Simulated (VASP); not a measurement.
# Li (I4/mmm) in VASP: relaxation of cell and atoms with PBEsol

Aim: the relaxation of cell and atoms of Li with PBEsol.

Everything below comes from runs of VASP 6.6.1. Logs are shortened: lines on timing, memory, paths and dates and some standing lists are left out, and cuts for length are marked.

### 1 The cell of the first run

Symmetry: I4/mmm, No. 139, tetragonal system. The conventional cell has a = 3.497 Å, b = 3.497 Å, c = 3.317 Å, α = 90.00°, β = 90.00°, γ = 90.00°. Within 3.9 Å of Li (site symmetry 4/mmm) lie 14 Li at 2.98 to 3.50 Å.

### 2 Relaxation of cell and atoms, PBEsol

File INCAR:

```
SYSTEM = Li
  ALGO = Fast
  EDIFF = 1E-7
  EDIFFG = -0.01
  ENCUT = 600
  GGA = PS
  IBRION = 2
  ISIF = 3
  ISMEAR = 0
  LASPH = .TRUE.
  LCHARG = .FALSE.
  LREAL = .FALSE.
  LWAVE = .FALSE.
  NELM = 100
  NSW = 80
  PREC = Accurate
  SIGMA = 0.1
```

File KPOINTS:

```
k-points
0
G
  18 18 18
  0 0 0
```

File POSCAR:

```
Li
1.0
   -1.7483560486      1.7483560486      1.6583071010
    1.7483560486     -1.7483560486      1.6583071010
    1.7483560486      1.7483560486     -1.6583071010
Li
1
Direct
    0.0000000000      0.0000000000      0.0000000000
```

Potentials or basis: VASP PAW PBE potentials, release 64 (Li_sv).

Started as:

```console
$ cat potpaw_PBE.64/Li_sv/POTCAR > POTCAR
$ mpirun -np 1 vasp_std > vasp.out
```

OUTCAR:

```text
SYSTEM = Li
   EDIFF = 1E-7
   EDIFFG = -0.01
   ENCUT = 600
   GGA = PS
   IBRION = 2
   ISIF = 3
   ISMEAR = 0
   LASPH = .TRUE.
   LREAL = .FALSE.
   NELM = 100
   NSW = 80
   PREC = Accurate

 ion  position               nearest neighbor table
   1  0.000  0.000  0.000-

  LATTYP: Found a body centered tetragonal cell.
 ALAT       =     3.4967120972
 C/A-ratio  =     0.9484950747

  Lattice vectors:

 A1 = (  -1.7483560486,   1.7483560486,   1.6583071010)
 A2 = (   1.7483560486,  -1.7483560486,   1.6583071010)
 A3 = (   1.7483560486,   1.7483560486,  -1.6583071010)

Analysis of symmetry for initial positions (statically):
=====================================================================
 Subroutine PRICEL returns:
 Original cell was already a primitive cell.

 Routine SETGRP: Setting up the symmetry group for a
 body centered tetragonal supercell.

 Subroutine GETGRP returns: Found 16 space group operations
 (whereof 16 operations were pure point group operations)
 out of a pool of 16 trial point group operations.

The static configuration has the point symmetry D_4h.

Analysis of symmetry for dynamics (positions and initial velocities):
=====================================================================
 Subroutine PRICEL returns:
 Original cell was already a primitive cell.

 Routine SETGRP: Setting up the symmetry group for a
 body centered tetragonal supercell.

 Subroutine GETGRP returns: Found 16 space group operations
 (whereof 16 operations were pure point group operations)
 out of a pool of 16 trial point group operations.

The dynamic configuration has the point symmetry D_4h.

 Subroutine INISYM returns: Found 16 space group operations
 (whereof 16 operations are pure point group operations),
 and found     1 'primitive' translations

----------------------------------------------------------------------------------------

                                     Primitive cell

  volume of cell :      20.2761

  direct lattice vectors                    reciprocal lattice vectors
    -1.748356049  1.748356049  1.658307101     0.000000000  0.285982938  0.301512307
[... 90 lines left out ...]
   ISIF   =      3    stress and relaxation
   ISYM   =      2    0-nonsym 1-usesym 2-fastsym
   POTIM  = 0.5000    time-step for ionic-motion
   TEBEG  =    0.0;   TEEND  =   0.0 temperature during run
   PSTRESS=    0.0 pullay stress
   NELECT =       3.0000    total number of electrons
   NUPDOWN=      -1.0000    fix difference up-down
   EMIN   =  10.00;   EMAX   =-10.00  energy-range for DOS
   EFERMI =   0.00;   METHOD = LEGACY
   ISMEAR =     0;   SIGMA  =   0.10  broadening in eV -4-tet -1-fermi 0-gaus
   EFERMI_NEDOS =   21; number of points for ismear=-14 and -15
   IALGO  =     68    algorithm
   IMIX   =      4    mixing-type and parameters
     AMIX     =   0.40;   BMIX     =  1.00
     AMIX_MAG =   1.60;   BMIX_MAG =  1.00
  volume/ion in A,a.u.               =      20.28       136.83
  Fermi-wavevector in a.u.,A,eV,Ry     =   0.865872  1.636261 10.200754  0.749734
  Thomas-Fermi vector in A             =   1.984178
   LORBIT       =      0    0 simple, 1 ext, 2 COOP (PROOUT), +10 PAW based schemes
   GGA     = PS    functional components
   LHFCALC =     F    Hartree Fock is set to
   AEXX    =    0.0000 exact exchange contribution
   IVDW    =     0    specifies the selected vdW correction
   LEPSILON=     F    determine dielectric tensor
   LRPA    =     F    only Hartree local field effects (RPA)
 conjugate gradient relaxation of ions
 non-spin polarized calculation
 RMM-DIIS sequential band-by-band and
 Gauss-broadening in eV      SIGMA  =   0.10
  energy-cutoff  :      600.00
  volume of cell :       20.28
 maximum number of plane-waves:       694
   NGX = 11   NGY = 11   NGZ = 11

--------------------------------------- Ionic step        1  -------------------------------------------

 number of electron       3.0000001 magnetization

 Free energy of the ion-electron system (eV)
  ---------------------------------------------------
  ext. energy  EPLUGINS =         0.00000000
  ---------------------------------------------------
  free energy    TOTEN  =        -1.96753211 eV

  energy without entropy =       -1.96527594  energy(sigma->0) =       -1.96640403

------------------------ aborting loop because EDIFF is reached ----------------------------------------

  FORCE on cell =-STRESS in cart. coord.  units (eV):
  Direction    XX          YY          ZZ          XY          YZ          ZX
  --------------------------------------------------------------------------------------
  -------------------------------------------------------------------------------------
  Total       -0.0254171     -0.0254171     -0.0047999      0.0000000      0.0000000      0.0000000
  in kB       -2.0084093     -2.0084093     -0.3792745      0.0000000      0.0000000      0.0000000
  external PRESSURE =      -1.4653644 kB  Pullay stress =       0.0000000 kB
[... 57 lines left out ...]
--------------------------------------- Ionic step        3  -------------------------------------------

 number of electron       3.0000002 magnetization

 Free energy of the ion-electron system (eV)
  ---------------------------------------------------
  ext. energy  EPLUGINS =         0.00000000
  ---------------------------------------------------
  free energy    TOTEN  =        -1.96769743 eV

  energy without entropy =       -1.96543443  energy(sigma->0) =       -1.96656593

 E-fermi :   0.6581     XC(G=0):  -7.0438

 val. band max:        0.6521518489   @ k =  -0.1667  -0.3889   0.1667
 cond. band min:       0.6757234001   @ k =  -0.0556   0.4444   0.0556
 fundamental gap:      0.0235715513
 Fermi energy:         0.6581321262

 k-point     1 :       0.0000    0.0000    0.0000
  band No.  band energies     occupation
      1     -45.2357      2.00000
      2      -2.9138      2.00000
      3      15.2527      0.00000
      4      15.2527      0.00000
      5      15.6027      0.00000
[... 177 lines left out ...]
 k-point    24 :      -0.2222    0.0556    0.0000
  band No.  band energies     occupation
      1     -45.2283      2.00000
      2      -2.1500      2.00000
      3      11.5015      0.00000
      4      12.5390      0.00000
      5      13.8266      0.00000

 [... further k-points ...]

------------------------ aborting loop because EDIFF is reached ----------------------------------------

  FORCE on cell =-STRESS in cart. coord.  units (eV):
  Direction    XX          YY          ZZ          XY          YZ          ZX
  --------------------------------------------------------------------------------------
  -------------------------------------------------------------------------------------
  Total       -0.0078529     -0.0078529      0.0097395      0.0000000      0.0000000      0.0000000
  in kB       -0.6272342     -0.6272342      0.7779199      0.0000000      0.0000000      0.0000000
  external PRESSURE =      -0.1588495 kB  Pullay stress =       0.0000000 kB
[... 16 lines left out ...]
  FREE ENERGIE OF THE ION-ELECTRON SYSTEM (eV)
  ---------------------------------------------------
  free  energy   TOTEN  =        -1.9676974292 eV

  energy  without entropy=       -1.9654344252  energy(sigma->0) =       -1.96656593

 reached required accuracy - stopping structural energy minimisation
```

OSZICAR:

```text
N       E                     dE             d eps       ncg     rms          rms(c)
DAV:   1     0.686039934879E+00    0.68604E+00   -0.76317E+02  4815   0.457E+02
DAV:   2    -0.183252026738E+01   -0.25186E+01   -0.23838E+01  6675   0.606E+01
DAV:   3    -0.196606397533E+01   -0.13354E+00   -0.13118E+00  6005   0.103E+01
[... 26 lines left out ...]
RMM:   6    -0.196769800661E+01    0.53505E-06   -0.85802E-06  5503   0.306E-02    0.805E-03
RMM:   7    -0.196769785377E+01    0.15284E-06   -0.32598E-06  5458   0.170E-02    0.600E-03
RMM:   8    -0.196769766841E+01    0.18536E-06   -0.75325E-07  4548   0.812E-03    0.374E-03
RMM:   9    -0.196769750340E+01    0.16501E-06   -0.29956E-07  4406   0.545E-03    0.183E-03
RMM:  10    -0.196769742916E+01    0.74238E-07   -0.13024E-07  4071   0.354E-03
   3 F= -.19676974E+01 E0= -.19665659E+01  d E =-.165318E-03
```

It took 3.1 min on 1 thread of AMD EPYC 7R43 (Zen 3), shared host; peak memory 0.14 GiB.

Results:

| Item | Value |
| --- | --- |
| Free energy | -1.9677 eV |
| Relaxed volume | 20.06 Å³/atom |
| Relaxed cell | a = 2.966 Å, b = 2.966 Å, c = 2.966 Å, α = 108.18°, β = 108.18°, γ = 112.09° |
| Space group after relaxing (to 0.1 Å) | I4/mmm (No. 139) |
| Energy gained by relaxing | 0.2 meV/atom |
| Ionic steps | 3 |
| Pressure after relaxing | 0.0 GPa |
| Band gap on the k mesh | zero (an odd number of electrons rules out a gap without spin polarisation) |

Stress tensor (GPa, compression positive):
```
-0.06  0.00  0.00
 0.00 -0.06  0.00
 0.00  0.00  0.08
```

The path:
```
step  energy change (eV)  largest force (eV/Å)  pressure (GPa)  volume (Å³)
   1              0.0000                0.0000           -0.15        20.28
   2             -0.0001                0.0000           -0.12        20.22
   3             -0.0002                0.0000           -0.02        20.06
```

Final structure:
```xyz
1
Lattice="-1.7398 1.7398 1.6568 1.7398 -1.7398 1.6568 1.7398 1.7398 -1.6568" Properties=species:S:1:pos:R:3 pbc="T T T"
Li    0.0000    0.0000    0.0000
```

Levels at points of the mesh, in eV from the Fermi level:
| k point | band 1 | band 2 | band 3 | band 4 | band 5 |
| --- | --- | --- | --- | --- | --- |
| (0.00, 0.00, 0.00) | -45.89 | -3.57 | 14.59 | 14.59 | 14.94 |
| (0.50, 0.00, 0.00) | -45.87 | 0.32 | 3.40 | 10.24 | 11.63 |
| (0.50, 0.50, 0.00) | -45.87 | 0.09 | 3.10 | 10.92 | 12.56 |
| (0.50, 0.50, 0.50) | -45.86 | 5.20 | 5.20 | 6.31 | 7.47 |

Caveat: the cutoff is under 1.25 times the usual one of these potentials, so pressure, stress and relaxed cells hold a basis-set (Pulay) error; the PAW data sets were made with another functional, which shifts forces and pressure a little.

The gap in the log of VASP goes by the Fermi energy; the results here count the filled bands.